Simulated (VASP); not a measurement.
Here is a VASP 6.6.1 calculation.

INCAR

```
SYSTEM = TiO2
PREC = Accurate
ENCUT = 600
EDIFF = 1E-6
ISMEAR = 0
SIGMA = 0.02
LREAL = .False.
LASPH = .True.
NELM = 200
ALGO = Normal
ISIF = 2
LWAVE = .False.
LCHARG = .True.
ISPIN = 2
MAGMOM = 0 0 0 0 0.1 0.1
LORBIT = 11
LMAXMIX = 4
LDAU = .True.
LDAUTYPE = 2
LDAUL = -1 2
LDAUU = 0 2.8
LDAUJ = 0 0
LDAUPRINT = 1
GGA = PE
LELF = .True.
LVHAR = .True.
NBANDS = 37
GGA_COMPAT = .False.
```

Contents of KPOINTS:

```
regular mesh
0
Gamma
  5 5 8
  0 0 0
```

File POSCAR:

```
TiO2
1.0
    4.5900000000      0.0000000000      0.0000000000
    0.0000000000      4.5900000000      0.0000000000
    0.0000000000      0.0000000000      2.9600000000
O Ti
4 2
Direct
    0.3270000000      0.3270000000      0.0000000000
    0.1730000000      0.8270000000      0.5000000000
    0.6730000000      0.6730000000      0.0000000000
    0.8270000000      0.1730000000      0.5000000000
    0.0000000000      0.0000000000      0.0000000000
    0.5000000000      0.5000000000      0.5000000000
```

Potentials or basis: VASP PAW PBE potentials, release 64 (O, Ti_sv).

Command:

```sh
$ cat potpaw_PBE.64/O/POTCAR potpaw_PBE.64/Ti_sv/POTCAR > POTCAR
$ mpirun -np 1 vasp_std > vasp.out
```

(1) Predict the net moment.

(2) Estimate the largest force.

(3) Predict the band gap on the k mesh.

Results:

(1) 0.00 μB per cell.

(2) 4.284 eV/Å.

(3) 2.77 eV (least direct gap 2.98 eV).

Caveat: forces of over 1 eV/Å act on the atoms, so gaps and moduli don't describe the material at rest.

The PBE+U single point behind this (6 atoms in its input) took 3.5 min of wall time on one MPI rank of virtual AMD Turin. The host was shared, so the time is rough.
